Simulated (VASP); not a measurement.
# TmSb2Cl2 (P-3m1) in VASP: a series of runs, part 2 of 3

VASP 6.6.1. The steps go on from the part before.

## (3) Relaxation of cell and atoms, PBE

This run uses another cell than the first one, of 31.99 Å³/atom.

INCAR

```
SYSTEM = TmSb2Cl2
ALGO     = Normal         ! electronic algorithm
EDIFF    = 1E-7           ! SCF threshold, eV
EDIFFG   = -0.04          ! ionic threshold
ENCUT    = 500            ! plane-wave cutoff, eV
GGA      = PE             ! functional
GGA_COMPAT= .False.      
IBRION   = 2              ! ionic algorithm
ISIF     = 3              ! what is computed and relaxed
ISMEAR   = 0              ! smearing method
LASPH    = .True.         ! aspherical terms in the spheres
LCHARG   = .False.        ! write CHGCAR
LMAXMIX  = 6              ! l up to which the mixer works
LREAL    = .False.        ! projectors in reciprocal space
LWAVE    = .False.        ! write WAVECAR
NELM     = 200            ! most SCF steps
NELMIN   = 4            
NSW      = 90             ! ionic steps
PREC     = Accurate       ! precision mode
SIGMA    = 0.1            ! smearing width, eV
```

KPOINTS

```
k-points
0
Gamma
  6 6 2
  0 0 0
```

POSCAR

```
TmSb2Cl2
1.0
    4.0965981500      0.0000000000      0.0000000000
   -2.0482990800      3.5477580700      0.0000000000
    0.0000000000      0.0000000000     11.0067386200
Tm Sb Cl
1 2 2
Direct
    0.0000000000      0.0000000000      0.5000000000
    0.6666666700      0.3333333300      0.6607440100
    0.3333333300      0.6666666700      0.3392559900
    0.6666666700      0.3333333300      0.2154780000
    0.3333333300      0.6666666700      0.7845220000
```

Potentials or basis: VASP PAW PBE potentials, release 64 (Tm_3, Sb, Cl), 4f in core.

Command:

```
$ cat potpaw_PBE.64/Tm_3/POTCAR potpaw_PBE.64/Sb/POTCAR potpaw_PBE.64/Cl/POTCAR > POTCAR
$ mpirun -np 1 vasp_std > vasp.out
```

OUTCAR:

```text
SYSTEM = TmSb2Cl2
   EDIFF = 1E-7
   EDIFFG = -0.04
   ENCUT = 500
   GGA = PE
   IBRION = 2
   ISIF = 3
   ISMEAR = 0
   LASPH = .True.
   LREAL = .False.
   NELM = 200
   NELMIN = 4
   NSW = 90
   PREC = Accurate

 ion  position               nearest neighbor table
   1  0.000  0.000  0.500-   2 2.95   3 2.95   2 2.95   3 2.95   2 2.95   3 2.95
   2  0.667  0.333  0.661-   5 2.73   5 2.73   5 2.73   1 2.95   1 2.95   1 2.95
   3  0.333  0.667  0.339-   4 2.73   4 2.73   4 2.73   1 2.95   1 2.95   1 2.95
   4  0.667  0.333  0.215-   3 2.73   3 2.73   3 2.73
   5  0.333  0.667  0.785-   2 2.73   2 2.73   2 2.73

  LATTYP: Found a hexagonal cell.
 ALAT       =     4.0965981500
 C/A-ratio  =     2.6867996852

  Lattice vectors:

 A1 = (   4.0965981500,   0.0000000000,   0.0000000000)
 A2 = (  -2.0482990800,   3.5477580700,   0.0000000000)
 A3 = (   0.0000000000,   0.0000000000,  11.0067386200)

Analysis of symmetry for initial positions (statically):
=====================================================================
 Subroutine PRICEL returns:
 Original cell was already a primitive cell.

 Routine SETGRP: Setting up the symmetry group for a
 hexagonal supercell.

 Subroutine GETGRP returns: Found 12 space group operations
 (whereof 12 operations were pure point group operations)
 out of a pool of 24 trial point group operations.

The static configuration has the point symmetry D_3d.

Analysis of symmetry for dynamics (positions and initial velocities):
=====================================================================
 Subroutine PRICEL returns:
 Original cell was already a primitive cell.

 Routine SETGRP: Setting up the symmetry group for a
 hexagonal supercell.

 Subroutine GETGRP returns: Found 12 space group operations
 (whereof 12 operations were pure point group operations)
 out of a pool of 24 trial point group operations.

The dynamic configuration has the point symmetry D_3d.

 Subroutine INISYM returns: Found 12 space group operations
 (whereof 12 operations are pure point group operations),
 and found     1 'primitive' translations

----------------------------------------------------------------------------------------

                                     Primitive cell

  volume of cell :     159.9691

  direct lattice vectors                    reciprocal lattice vectors
     4.096598150  0.000000000  0.000000000     0.244104978  0.140934075  0.000000000
    -2.048299080  3.547758070  0.000000000     0.000000000  0.281868149  0.000000000
     0.000000000  0.000000000 11.006738620     0.000000000  0.000000000  0.090853434

  length of vectors
     4.096598150  4.096598155 11.006738620     0.281868149  0.281868149  0.090853434

  position of ions in fractional coordinates (direct lattice)
     0.000000000  0.000000000  0.500000000
     0.666666670  0.333333330  0.660744010
     0.333333330  0.666666670  0.339255990
     0.666666670  0.333333330  0.215478000
     0.333333330  0.666666670  0.784522000

  ion indices of the primitive-cell ions
   primitive index   ion index
                 1           1
                 2           2
                 3           3
[... 47 lines left out ...]
   total plane-waves  NPLWV =  72000
   dimension x,y,z NGX =    30 NGY =   30 NGZ =   80
   dimension x,y,z NGXF=    60 NGYF=   60 NGZF=  160
   ions per type =               1   2   2
   NGX,Y,Z   is equivalent  to a cutoff of  12.17, 12.17, 12.08 a.u.
   NGXF,Y,Z  is equivalent  to a cutoff of  24.35, 24.35, 24.17 a.u.
 SYSTEM =  TmSb2Cl2
   PREC   = accura    normal or accurate (medium, high low for compatibility)
   ISTART =      0    job   : 0-new  1-cont  2-samecut
   ICHARG =      2    charge: 1-file 2-atom 10-const
   ISPIN  =      1    spin polarized calculation?
   LNONCOLLINEAR =      F non collinear calculations
   LSORBIT =      F    spin-orbit coupling
   LASPH  =      T    aspherical Exc in radial PAW
   ENCUT  =  500.0 eV  36.75 Ry    6.06 a.u.   7.47  7.47 20.07*2*pi/ulx,y,z
   NELM   =    200;   NELMIN=  4; NELMDL= -5     # of ELM steps
   EDIFF  = 0.1E-06   stopping-criterion for ELM
   LREAL  =      F    real-space projection
   EDIFFG = -.4E-01   stopping-criterion for IOM
   NSW    =     90    number of steps for IOM
   IBRION =      2    ionic relax: 0-MD 1-quasi-New 2-CG
   NFREE  =      1    steps in history (QN), initial steepest desc. (CG)
   ISIF   =      3    stress and relaxation
   ISYM   =      2    0-nonsym 1-usesym 2-fastsym
   POTIM  = 0.5000    time-step for ionic-motion
   TEBEG  =    0.0;   TEEND  =   0.0 temperature during run
   PSTRESS=    0.0 pullay stress
   NELECT =      33.0000    total number of electrons
   NUPDOWN=      -1.0000    fix difference up-down
   EMIN   =  10.00;   EMAX   =-10.00  energy-range for DOS
   EFERMI =   0.00;   METHOD = LEGACY
   ISMEAR =     0;   SIGMA  =   0.10  broadening in eV -4-tet -1-fermi 0-gaus
   EFERMI_NEDOS =   21; number of points for ismear=-14 and -15
   IALGO  =     38    algorithm
   IMIX   =      4    mixing-type and parameters
     AMIX     =   0.40;   BMIX     =  1.00
     AMIX_MAG =   1.60;   BMIX_MAG =  1.00
  volume/ion in A,a.u.               =      31.99       215.90
  Fermi-wavevector in a.u.,A,eV,Ry     =   0.967314  1.827958 12.730922  0.935696
  Thomas-Fermi vector in A             =   2.097189
   LORBIT       =      0    0 simple, 1 ext, 2 COOP (PROOUT), +10 PAW based schemes
   GGA     = PE    functional components
   LHFCALC =     F    Hartree Fock is set to
   AEXX    =    0.0000 exact exchange contribution
   IVDW    =     0    specifies the selected vdW correction
   LEPSILON=     F    determine dielectric tensor
   LRPA    =     F    only Hartree local field effects (RPA)
 conjugate gradient relaxation of ions
 non-spin polarized calculation
 Gauss-broadening in eV      SIGMA  =   0.10
  energy-cutoff  :      500.00
  volume of cell :      159.97
 maximum number of plane-waves:      4085
 NGX is ok and might be reduce to    30
   NGX = 15   NGY = 15   NGZ = 41

--------------------------------------- Ionic step        1  -------------------------------------------

 number of electron      33.0000002 magnetization

 Free energy of the ion-electron system (eV)
  ---------------------------------------------------
  ext. energy  EPLUGINS =         0.00000000
  ---------------------------------------------------
  free energy    TOTEN  =       -15.48350510 eV

  energy without entropy =      -15.46277595  energy(sigma->0) =      -15.47314053

------------------------ aborting loop because EDIFF is reached ----------------------------------------

  FORCE on cell =-STRESS in cart. coord.  units (eV):
  Direction    XX          YY          ZZ          XY          YZ          ZX
  --------------------------------------------------------------------------------------
  -------------------------------------------------------------------------------------
  Total        9.9479763      9.9479763      7.2850765     -0.0000000      0.0000000     -0.0000000
  in kB       99.6344003     99.6344005     72.9640081     -0.0000001      0.0000000     -0.0000000
  external PRESSURE =      90.7442696 kB  Pullay stress =       0.0000000 kB
[... 98 lines left out ...]
  FREE ENERGIE OF THE ION-ELECTRON SYSTEM (eV)
  ---------------------------------------------------
  free  energy   TOTEN  =       -16.5189653486 eV

  energy  without entropy=      -16.4864857489  energy(sigma->0) =      -16.50272555

 E-fermi :   5.6838     XC(G=0):  -9.2221

 val. band max:        5.6534573168   @ k =   0.3333   0.0000   0.0000
 cond. band min:       5.8254698972   @ k =   0.1667   0.1667   0.0000
 fundamental gap:      0.1720125805
 Fermi energy:         5.6837757270

 k-point     1 :       0.0000    0.0000    0.0000
  band No.  band energies     occupation
      1     -21.0098      2.00000
      2     -20.6109      2.00000
      3     -20.6109      2.00000
      4     -13.6233      2.00000
      5     -13.0310      2.00000
      6      -4.3070      2.00000
[... 311 lines left out ...]
     19       7.3304      0.00000
     20       7.4280      0.00000

[... ionic steps 4 to 30 ...]

--------------------------------------- Ionic step       31  -------------------------------------------

 number of electron      33.0000021 magnetization

------------------------ aborting loop because EDIFF is reached ----------------------------------------
[... 73 lines left out ...]
--------------------------------------- Ionic step       33  -------------------------------------------

 number of electron      33.0000016 magnetization

 Free energy of the ion-electron system (eV)
  ---------------------------------------------------
  ext. energy  EPLUGINS =         0.00000000
  ---------------------------------------------------
  free energy    TOTEN  =       -18.50054303 eV

  energy without entropy =      -18.48771023  energy(sigma->0) =      -18.49412663

 E-fermi :   3.2715     XC(G=0):  -8.0017

 val. band max:        3.2504577592   @ k =   0.1667   0.1667   0.0000
 cond. band min:       3.3367260884   @ k =   0.0000   0.0000   0.5000
 fundamental gap:      0.0862683292
 Fermi energy:         3.2714632866

 k-point     1 :       0.0000    0.0000    0.0000
  band No.  band energies     occupation
      1     -23.7909      2.00000
      2     -23.2574      2.00000
      3     -23.2574      2.00000
      4     -12.6917      2.00000
      5     -12.4418      2.00000
      6      -7.1817      2.00000
[... 343 lines left out ...]
  FREE ENERGIE OF THE ION-ELECTRON SYSTEM (eV)
  ---------------------------------------------------
  free  energy   TOTEN  =       -18.5005430340 eV

  energy  without entropy=      -18.4877102343  energy(sigma->0) =      -18.49412663

 reached required accuracy - stopping structural energy minimisation
```

Wall time 11 min (1 thread of Intel Xeon 6975P-C (Granite Rapids), shared host); peak memory 0.3 GiB.

Results:

| Item | Value |
| --- | --- |
| Free energy | -18.5005 eV |
| Relaxed volume | 34.32 Å³/atom |
| Relaxed cell | a = 5.474 Å, b = 5.474 Å, c = 6.614 Å, α = 90.00°, β = 90.00°, γ = 120.00° |
| Space group after relaxing (to 0.1 Å) | P-3m1 (No. 164) |
| Pressure after relaxing | 0.1 GPa |
| Largest force after relaxing | 0.036 eV/Å |
| Band gap on the k mesh | zero (an odd number of electrons rules out a gap without spin polarisation) |

Forces in eV/Å, atoms in the order of the input:
```
Tm   0.000  0.000  0.000
Sb   0.000  0.000 -0.013
Sb   0.000  0.000  0.013
Cl   0.000  0.000  0.036
Cl   0.000  0.000 -0.036
```

Stress tensor (GPa, compression positive):
```
0.02 0.00 0.00
0.00 0.02 0.00
0.00 0.00 0.11
```

Final structure:
```
Tm Sb Cl
1.0
     5.47374    0.00000    0.00000
    -2.73687    4.74040    0.00000
     0.00000    0.00000    6.61388
Tm Sb Cl
1 2 2
Direct
  0.00000 0.00000 0.50000
  0.66667 0.33333 0.56677
  0.33333 0.66667 0.43323
  0.66667 0.33333 0.18286
  0.33333 0.66667 0.81714
```

Caveat: a cell axis changed by over 15 % at a fixed basis, so the end point is rough; spin-orbit coupling is left out, which moves the levels of the heavy elements; the 4f electrons are frozen in the core, so they carry no moment and show no levels; an odd number of electrons without spin polarisation forces a metal; a magnetic or distorted state may lie lower; the run has no spin polarisation.

## (4) Single point, PBE

This run uses another cell than the first one, of 36.21 Å³/atom.

INCAR

```
SYSTEM = TmSb2Cl2
ALGO     = Normal         ! electronic algorithm
EDIFF    = 1E-6           ! SCF threshold, eV
ENCUT    = 500            ! plane-wave cutoff, eV
GGA      = PE             ! functional
GGA_COMPAT= .FALSE.      
ISIF     = 2              ! what is computed and relaxed
ISMEAR   = 0              ! smearing method
LASPH    = .TRUE.         ! aspherical terms in the spheres
LCHARG   = .FALSE.        ! write CHGCAR
LMAXMIX  = 6              ! l up to which the mixer works
LREAL    = .FALSE.        ! projectors in reciprocal space
LWAVE    = .FALSE.        ! write WAVECAR
NBANDS   = 24             ! bands
NELM     = 200            ! most SCF steps
PREC     = Accurate       ! precision mode
SIGMA    = 0.1            ! smearing width, eV
```

KPOINTS

```
k-points
0
G
  12 12 4
  0 0 0
```

POSCAR

```
TmSb2Cl2
1.0
    5.4742924156      0.0000000000      0.0000000000
   -2.7371462078      4.7408762997      0.0000000000
    0.0000000000      0.0000000000      6.9758504665
Tm Sb Cl
1 2 2
Direct
    0.0000000000      0.0000000000      0.5000000000
    0.6666666667      0.3333333333      0.5618162842
    0.3333333333      0.6666666667      0.4381837158
    0.6666666667      0.3333333333      0.1986100109
    0.3333333333      0.6666666667      0.8013899891
```

Potentials or basis: VASP PAW PBE potentials, release 64 (Tm_3, Sb, Cl), 4f in core.

Command:

```
$ cat potpaw_PBE.64/Tm_3/POTCAR potpaw_PBE.64/Sb/POTCAR potpaw_PBE.64/Cl/POTCAR > POTCAR
$ mpirun -np 1 vasp_std > vasp.out
```

OUTCAR:

```text
SYSTEM = TmSb2Cl2
   EDIFF = 1E-6
   ENCUT = 500
   GGA = PE
   ISIF = 2
   ISMEAR = 0
   LASPH = .TRUE.
   LREAL = .FALSE.
   NELM = 200
   PREC = Accurate

 ion  position               nearest neighbor table
   1  0.000  0.000  0.500-   2 3.19   3 3.19   2 3.19   3 3.19   2 3.19   3 3.19
   2  0.667  0.333  0.562-   4 2.53   1 3.19   1 3.19   1 3.19   3 3.28   3 3.28   3 3.28
   3  0.333  0.667  0.438-   5 2.53   1 3.19   1 3.19   1 3.19   2 3.28   2 3.28   2 3.28
   4  0.667  0.333  0.199-   2 2.53
   5  0.333  0.667  0.801-   3 2.53

[... 852 lines left out ...]
  -------------------------------------------------------------------------------------
  Total        0.2142736      0.2142736     -0.1244529     -0.0000000      0.0000000      0.0000000
  in kB        1.8962498      1.8962498     -1.1013662     -0.0000000      0.0000000      0.0000000
  external PRESSURE =       0.8970445 kB  Pullay stress =       0.0000000 kB

 VOLUME and BASIS-vectors are now :
 -----------------------------------------------------------------------------
  energy-cutoff  :      500.00
  volume of cell :      181.04
      direct lattice vectors                 reciprocal lattice vectors
     5.474292416  0.000000000  0.000000000     0.182672010  0.105465734  0.000000000
    -2.737146208  4.740876300  0.000000000     0.000000000  0.210931469  0.000000000
     0.000000000  0.000000000  6.975850466     0.000000000  0.000000000  0.143351697

 POSITION                                       TOTAL-FORCE (eV/Angst)
 -----------------------------------------------------------------------------------
      0.00000      0.00000      3.48793        -0.000000     -0.000000      0.000000
      2.73715      1.58029      3.91915         0.000000      0.000000     -0.000558
     -0.00000      3.16058      3.05670        -0.000000      0.000000      0.000558
      2.73715      1.58029      1.38547         0.000000     -0.000000      0.027094
     -0.00000      3.16058      5.59038        -0.000000      0.000000     -0.027094
 -----------------------------------------------------------------------------------
    total drift:                               -0.000000      0.000000     -0.000000

  FREE ENERGIE OF THE ION-ELECTRON SYSTEM (eV)
  ---------------------------------------------------
  free  energy   TOTEN  =       -18.5157768948 eV

  energy  without entropy=      -18.5042521606  energy(sigma->0) =      -18.51001453
```

OSZICAR:

```text
N       E                     dE             d eps       ncg     rms          rms(c)
DAV:   1     0.251921713925E+03    0.25192E+03   -0.11967E+04  3312   0.109E+03
DAV:   2     0.164085646896E+02   -0.23551E+03   -0.22319E+03  4400   0.302E+02
DAV:   3    -0.173187206915E+02   -0.33727E+02   -0.32338E+02  4664   0.887E+01
DAV:   4    -0.192343506429E+02   -0.19156E+01   -0.19080E+01  4728   0.269E+01
DAV:   5    -0.192755514579E+02   -0.41201E-01   -0.41173E-01  4616   0.374E+00    0.184E+01
DAV:   6    -0.186488942941E+02    0.62666E+00   -0.76746E-01  5040   0.475E+00    0.114E+01
DAV:   7    -0.185152968447E+02    0.13360E+00   -0.57644E-01  5168   0.397E+00    0.139E+00
DAV:   8    -0.185095950709E+02    0.57018E-02   -0.63257E-02  4704   0.157E+00    0.379E-01
DAV:   9    -0.185134616184E+02   -0.38665E-02   -0.89970E-03  3680   0.544E-01    0.181E-01
DAV:  10    -0.185146101941E+02   -0.11486E-02   -0.76875E-04  4864   0.168E-01    0.586E-02
DAV:  11    -0.185155478242E+02   -0.93763E-03   -0.46245E-04  3584   0.112E-01    0.307E-02
DAV:  12    -0.185157552302E+02   -0.20741E-03   -0.19718E-04  4144   0.698E-02    0.171E-02
DAV:  13    -0.185157745071E+02   -0.19277E-04   -0.17419E-05  4184   0.254E-02    0.661E-03
DAV:  14    -0.185157764035E+02   -0.18964E-05   -0.15548E-06  3656   0.768E-03    0.362E-03
DAV:  15    -0.185157768948E+02   -0.49133E-06   -0.34116E-07  2824   0.437E-03
   1 F= -.18515777E+02 E0= -.18510015E+02  d E =-.115247E-01
```

Run time: 2.5 min. Hardware: 1 thread of Intel Xeon 6975P-C (Granite Rapids), shared host; peak memory 0.47 GiB.

Results:

| Item | Value |
| --- | --- |
| Free energy | -18.5158 eV |
| Pressure | 0.1 GPa |
| Largest force | 0.027 eV/Å |
| Band gap on the k mesh | zero (an odd number of electrons rules out a gap without spin polarisation) |

Forces in eV/Å, atoms in the order of the input:
```
Tm   0.000  0.000  0.000
Sb   0.000  0.000 -0.001
Sb   0.000  0.000  0.001
Cl   0.000  0.000  0.027
Cl   0.000  0.000 -0.027
```

Caveat: spin-orbit coupling is left out, which moves the levels of the heavy elements; the 4f electrons are frozen in the core, so they carry no moment and show no levels; an odd number of electrons without spin polarisation forces a metal; a magnetic or distorted state may lie lower; the run has no spin polarisation.

(Continued in part 3 of 3.)

The gap in the log of VASP goes by the Fermi energy; the results here count the filled bands.